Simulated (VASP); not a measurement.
# Sb3Se2 (P6/mmm) in VASP: further runs

The runs below take Sb3Se2 through single point, relaxation of cell and atoms, with PBE.

All numbers are computed with VASP 6.6.1; they aren't measurements. Logs are shortened: lines on timing, memory, paths and dates and some standing lists are left out, and cuts for length are marked.

## (1) The cell of the first run

Symmetry: P6/mmm, No. 191, hexagonal system. The conventional cell has a = 5.008 Å, b = 5.008 Å, c = 8.861 Å, α = 90.00°, β = 90.00°, γ = 120.00°. Within 3.5 Å of Sb (site symmetry 6/mmm) lie 2 Se at 2.63 Å. Within 3.8 Å of Sb (site symmetry -6m2) lie 3 Sb at 2.89 Å and 6 Se at 3.41 Å. Within 3.6 Å of Se (site symmetry 6mm) lie 7 Sb at 2.63 to 3.41 Å and 1 Se at 3.60 Å.

The cell was generated, and may not be a known phase.

## (2) Single point, PBE

Contents of INCAR:

```
SYSTEM = Sb3Se2
ALGO     = Normal         ! electronic algorithm
EDIFF    = 1E-6           ! SCF threshold, eV
ENCUT    = 500            ! plane-wave cutoff, eV
GGA      = PE             ! functional
GGA_COMPAT= .False.      
ISIF     = 2              ! what is computed and relaxed
ISMEAR   = 0              ! smearing method
LASPH    = .True.         ! aspherical terms in the spheres
LCHARG   = .False.        ! write CHGCAR
LREAL    = .False.        ! projectors in reciprocal space
LWAVE    = .False.        ! write WAVECAR
NBANDS   = 22             ! bands
NELM     = 120            ! most SCF steps
PREC     = Accurate       ! precision mode
SIGMA    = 0.2            ! smearing width, eV
```

Contents of KPOINTS:

```
k-points
0
Gamma
  4 4 3
  0 0 0
```

Contents of POSCAR:

```
Sb3Se2
1.0
    5.0075483540      0.0000000000      0.0000000000
   -2.5037741770      4.3366640852      0.0000000000
    0.0000000000      0.0000000000      8.8610523464
Sb Se
3 2
Direct
    0.0000000000      0.0000000000      0.0000000000
    0.3333333333      0.6666666667      0.5000000000
    0.6666666667      0.3333333333      0.5000000000
    0.0000000000      0.0000000000      0.7030943752
    0.0000000000      0.0000000000      0.2969056248
```

Potentials or basis: VASP PAW PBE potentials, release 64 (Sb, Se).

Started as:

```
cat potpaw_PBE.64/Sb/POTCAR potpaw_PBE.64/Se/POTCAR > POTCAR
mpirun -np 1 vasp_std > vasp.out
```

OUTCAR:

```text
SYSTEM = Sb3Se2
   EDIFF = 1E-6
   ENCUT = 500
   GGA = PE
   ISIF = 2
   ISMEAR = 0
   LASPH = .True.
   LREAL = .False.
   NELM = 120
   PREC = Accurate

 ion  position               nearest neighbor table
   1  0.000  0.000  0.000-   4 2.63   5 2.63
   2  0.333  0.667  0.500-   3 2.89   3 2.89   3 2.89
   3  0.667  0.333  0.500-   2 2.89   2 2.89   2 2.89
   4  0.000  0.000  0.703-   1 2.63
   5  0.000  0.000  0.297-   1 2.63

  LATTYP: Found a hexagonal cell.
 ALAT       =     5.0075483540
 C/A-ratio  =     1.7695390479

  Lattice vectors:

 A1 = (   5.0075483540,   0.0000000000,   0.0000000000)
 A2 = (  -2.5037741770,   4.3366640852,   0.0000000000)
 A3 = (   0.0000000000,   0.0000000000,   8.8610523464)

Analysis of symmetry for initial positions (statically):
=====================================================================
 Subroutine PRICEL returns:
 Original cell was already a primitive cell.

 Routine SETGRP: Setting up the symmetry group for a
 hexagonal supercell.

 Subroutine GETGRP returns: Found 24 space group operations
 (whereof 24 operations were pure point group operations)
 out of a pool of 24 trial point group operations.

The static configuration has the point symmetry D_6h.

Analysis of symmetry for dynamics (positions and initial velocities):
=====================================================================
 Subroutine PRICEL returns:
 Original cell was already a primitive cell.

 Routine SETGRP: Setting up the symmetry group for a
 hexagonal supercell.

 Subroutine GETGRP returns: Found 24 space group operations
 (whereof 24 operations were pure point group operations)
 out of a pool of 24 trial point group operations.

The dynamic configuration has the point symmetry D_6h.

 Subroutine INISYM returns: Found 24 space group operations
 (whereof 24 operations are pure point group operations),
 and found     1 'primitive' translations

----------------------------------------------------------------------------------------

                                     Primitive cell

  volume of cell :     192.4271

  direct lattice vectors                    reciprocal lattice vectors
     5.007548354  0.000000000  0.000000000     0.199698521  0.115295995  0.000000000
    -2.503774177  4.336664085  0.000000000     0.000000000  0.230591990  0.000000000
     0.000000000  0.000000000  8.861052346     0.000000000  0.000000000  0.112853413

  length of vectors
     5.007548354  5.007548354  8.861052346     0.230591990  0.230591990  0.112853413

  position of ions in fractional coordinates (direct lattice)
     0.000000000  0.000000000  0.000000000
     0.333333333  0.666666667  0.500000000
     0.666666667  0.333333333  0.500000000
     0.000000000  0.000000000  0.703094375
     0.000000000  0.000000000  0.296905625

  ion indices of the primitive-cell ions
   primitive index   ion index
                 1           1
                 2           2
                 3           3
                 4           4
                 5           5

----------------------------------------------------------------------------------------

 KPOINTS: k-points

Automatic generation of k-mesh.
 Grid dimensions read from file:
 generate k-points for:    4    4    3

 Generating k-lattice:

  Cartesian coordinates                     Fractional coordinates (reciprocal lattice)
     0.049924630  0.028823999  0.000000000     0.250000000  0.000000000  0.000000000
     0.000000000  0.057647997  0.000000000     0.000000000  0.250000000  0.000000000
     0.000000000  0.000000000  0.037617804     0.000000000  0.000000000  0.333333333

  Length of vectors
     0.057647997  0.057647997  0.037617804

  Shift w.r.t. Gamma in fractional coordinates (k-lattice)
     0.000000000  0.000000000  0.000000000

 Subroutine IBZKPT returns following result:
 ===========================================

 Found      8 irreducible k-points:

 Following reciprocal coordinates:
            Coordinates               Weight
  0.000000  0.000000  0.000000      1.000000
  0.250000 -0.000000  0.000000      6.000000
  0.500000 -0.000000  0.000000      3.000000
  0.250000  0.250000  0.000000      6.000000
  0.000000  0.000000  0.333333      2.000000
  0.250000 -0.000000  0.333333     12.000000
  0.500000 -0.000000  0.333333      6.000000
  0.250000  0.250000  0.333333     12.000000
   k-points           NKPTS =      8   k-points in BZ     NKDIM =      8   number of bands    NBANDS=     22
   number of dos      NEDOS =    301   number of ions     NIONS =      5
   total plane-waves  NPLWV = 112000
   dimension x,y,z NGX =    40 NGY =   40 NGZ =   70
   dimension x,y,z NGXF=    80 NGYF=   80 NGZF=  140
   ions per type =               3   2
   NGX,Y,Z   is equivalent  to a cutoff of  13.28, 13.28, 13.13 a.u.
   NGXF,Y,Z  is equivalent  to a cutoff of  26.56, 26.56, 26.27 a.u.
 SYSTEM =  Sb3Se2
   PREC   = accura    normal or accurate (medium, high low for compatibility)
   ISTART =      0    job   : 0-new  1-cont  2-samecut
   ICHARG =      2    charge: 1-file 2-atom 10-const
   ISPIN  =      1    spin polarized calculation?
   LNONCOLLINEAR =      F non collinear calculations
   LSORBIT =      F    spin-orbit coupling
   LASPH  =      T    aspherical Exc in radial PAW
   ENCUT  =  500.0 eV  36.75 Ry    6.06 a.u.   9.13  9.13 16.16*2*pi/ulx,y,z
   NELM   =    120;   NELMIN=  2; NELMDL= -5     # of ELM steps
   EDIFF  = 0.1E-05   stopping-criterion for ELM
   LREAL  =      F    real-space projection
   EDIFFG = 0.1E-04   stopping-criterion for IOM
   NSW    =      0    number of steps for IOM
   IBRION =     -1    ionic relax: 0-MD 1-quasi-New 2-CG
   NFREE  =      0    steps in history (QN), initial steepest desc. (CG)
   ISIF   =      2    stress and relaxation
   ISYM   =      2    0-nonsym 1-usesym 2-fastsym
   POTIM  = 0.5000    time-step for ionic-motion
   TEBEG  =    0.0;   TEEND  =   0.0 temperature during run
   PSTRESS=    0.0 pullay stress
   NELECT =      27.0000    total number of electrons
   NUPDOWN=      -1.0000    fix difference up-down
   EMIN   =  10.00;   EMAX   =-10.00  energy-range for DOS
   EFERMI =   0.00;   METHOD = LEGACY
   ISMEAR =     0;   SIGMA  =   0.20  broadening in eV -4-tet -1-fermi 0-gaus
   EFERMI_NEDOS =   21; number of points for ismear=-14 and -15
   IALGO  =     38    algorithm
   IMIX   =      4    mixing-type and parameters
     AMIX     =   0.40;   BMIX     =  1.00
     AMIX_MAG =   1.60;   BMIX_MAG =  1.00
  volume/ion in A,a.u.               =      38.49       259.71
  Fermi-wavevector in a.u.,A,eV,Ry     =   0.850695  1.607581  9.846297  0.723682
  Thomas-Fermi vector in A             =   1.966713
   LORBIT       =      0    0 simple, 1 ext, 2 COOP (PROOUT), +10 PAW based schemes
   GGA     = PE    functional components
   LHFCALC =     F    Hartree Fock is set to
   AEXX    =    0.0000 exact exchange contribution
   IVDW    =     0    specifies the selected vdW correction
   LEPSILON=     F    determine dielectric tensor
   LRPA    =     F    only Hartree local field effects (RPA)
 non-spin polarized calculation
 Gauss-broadening in eV      SIGMA  =   0.20
  energy-cutoff  :      500.00
  volume of cell :      192.43
 maximum number of plane-waves:      4916
 NGX is ok and might be reduce to    40

 number of electron      27.0000002 magnetization

 Free energy of the ion-electron system (eV)
  ---------------------------------------------------
  ext. energy  EPLUGINS =         0.00000000
  ---------------------------------------------------
  free energy    TOTEN  =       -17.08340183 eV

  energy without entropy =      -16.98622943  energy(sigma->0) =      -17.03481563

 E-fermi :   2.7497     XC(G=0):  -7.8584

 val. band max:        2.6827468372   @ k =   0.2500  -0.0000   0.0000
 cond. band min:       2.7631013249   @ k =   0.2500  -0.0000   0.3333
 fundamental gap:      0.0803544877
 Fermi energy:         2.7496619950

 k-point     1 :       0.0000    0.0000    0.0000
  band No.  band energies     occupation
      1     -10.5684      2.00000
      2      -9.7103      2.00000
      3      -7.9969      2.00000
      4      -5.3850      2.00000
      5      -2.9118      2.00000
      6      -0.9831      2.00000
[... 14 lines left out ...]
     21       8.0024      0.00000
     22       8.4088      0.00000

 k-point     2 :       0.2500   -0.0000    0.0000
  band No.  band energies     occupation
      1     -10.3613      2.00000
      2      -9.6658      2.00000
      3      -7.8649      2.00000
      4      -5.4892      2.00000
      5      -4.5147      2.00000
      6      -1.3218      2.00000
[... 14 lines left out ...]
     21       7.9727      0.00000
     22       8.7645      0.00000

 k-point     3 :       0.5000   -0.0000    0.0000
  band No.  band energies     occupation
      1     -10.1258      2.00000
      2      -9.6202      2.00000
      3      -7.5312      2.00000
      4      -6.1975      2.00000
      5      -5.1931      2.00000
      6      -1.7902      2.00000
[... 14 lines left out ...]
     21       8.0500      0.00000
     22       9.0604      0.00000

 k-point     4 :       0.2500    0.2500    0.0000
  band No.  band energies     occupation
      1     -10.1353      2.00000
      2      -9.6205      2.00000
      3      -7.4563      2.00000
      4      -6.0313      2.00000
      5      -5.5990      2.00000
      6      -1.4273      2.00000
[... 14 lines left out ...]
     21       8.4896      0.00000
     22       8.7062      0.00000

 k-point     5 :       0.0000    0.0000    0.3333
  band No.  band energies     occupation
      1     -10.4991      2.00000
      2      -9.8697      2.00000
      3      -7.8073      2.00000
      4      -5.5103      2.00000
      5      -2.9118      2.00000
      6      -1.0522      2.00000
[... 14 lines left out ...]
     21       6.8509      0.00000
     22       7.8133      0.00000

 k-point     6 :       0.2500   -0.0000    0.3333
  band No.  band energies     occupation
      1     -10.2787      2.00000
      2      -9.8192      2.00000
      3      -7.7378      2.00000
      4      -5.4781      2.00000
      5      -4.5517      2.00000
      6      -1.3923      2.00000
[... 14 lines left out ...]
     21       7.6688      0.00000
     22       8.3471      0.00000

 k-point     7 :       0.5000   -0.0000    0.3333
  band No.  band energies     occupation
      1     -10.0301      2.00000
      2      -9.7566      2.00000
      3      -7.5307      2.00000
      4      -5.9593      2.00000
      5      -5.3163      2.00000
      6      -1.7741      2.00000
[... 14 lines left out ...]
     21       7.7056      0.00000
     22       8.8131      0.00000

 k-point     8 :       0.2500    0.2500    0.3333
  band No.  band energies     occupation
      1     -10.0403      2.00000
      2      -9.7584      2.00000
      3      -7.4170      2.00000
      4      -6.0308      2.00000
      5      -5.4466      2.00000
      6      -2.2466      2.00000
[... 14 lines left out ...]
     21       8.4107      0.00000
     22       8.8828      0.00000

------------------------ aborting loop because EDIFF is reached ----------------------------------------

  FORCE on cell =-STRESS in cart. coord.  units (eV):
  Direction    XX          YY          ZZ          XY          YZ          ZX
  --------------------------------------------------------------------------------------
  -------------------------------------------------------------------------------------
  Total       -0.1530858     -0.1530858      0.2207617     -0.0000000      0.0000000     -0.0000000
  in kB       -1.2746153     -1.2746153      1.8380952     -0.0000000      0.0000000     -0.0000000
  external PRESSURE =      -0.2370452 kB  Pullay stress =       0.0000000 kB

 VOLUME and BASIS-vectors are now :
 -----------------------------------------------------------------------------
  energy-cutoff  :      500.00
  volume of cell :      192.43
      direct lattice vectors                 reciprocal lattice vectors
     5.007548354  0.000000000  0.000000000     0.199698521  0.115295995  0.000000000
    -2.503774177  4.336664085  0.000000000     0.000000000  0.230591990  0.000000000
     0.000000000  0.000000000  8.861052346     0.000000000  0.000000000  0.112853413

 POSITION                                       TOTAL-FORCE (eV/Angst)
 -----------------------------------------------------------------------------------
      0.00000      0.00000      0.00000        -0.000000     -0.000000      0.000000
     -0.00000      2.89111      4.43053         0.000000     -0.000000      0.000000
      2.50377      1.44555      4.43053        -0.000000      0.000000     -0.000000
      0.00000      0.00000      6.23016         0.000000     -0.000000     -0.004515
      0.00000      0.00000      2.63090        -0.000000      0.000000      0.004515
 -----------------------------------------------------------------------------------
    total drift:                                0.000000     -0.000000      0.000000

  FREE ENERGIE OF THE ION-ELECTRON SYSTEM (eV)
  ---------------------------------------------------
  free  energy   TOTEN  =       -17.0834018338 eV

  energy  without entropy=      -16.9862294319  energy(sigma->0) =      -17.03481563
```

Run time: 58 s. Hardware: 1 thread of Intel Xeon 8481C, shared host; peak memory 0.31 GiB.

Results:

| Quantity | Value |
| --- | --- |
| Free energy | -17.0834 eV |
| Pressure | 0.0 GPa |
| Largest force | 0.005 eV/Å |
| Band gap on the k mesh | zero (an odd number of electrons rules out a gap without spin polarisation) |

Forces in eV/Å, atoms in the order of the input:
```
Sb   0.000  0.000  0.000
Sb   0.000  0.000  0.000
Sb   0.000  0.000  0.000
Se   0.000  0.000 -0.005
Se   0.000  0.000  0.005
```

Stress tensor (GPa, compression positive):
```
-0.13  0.00  0.00
 0.00 -0.13  0.00
 0.00  0.00  0.18
```

Caveat: the k points lie up to 0.36 Å⁻¹ apart, too coarse for converged energies and pressures of a metal; spin-orbit coupling is left out, which moves the levels of the heavy elements; an odd number of electrons without spin polarisation forces a metal; a magnetic or distorted state may lie lower.

[end of part 1 of 2]

The gap in the log of VASP goes by the Fermi energy; the results here count the filled bands.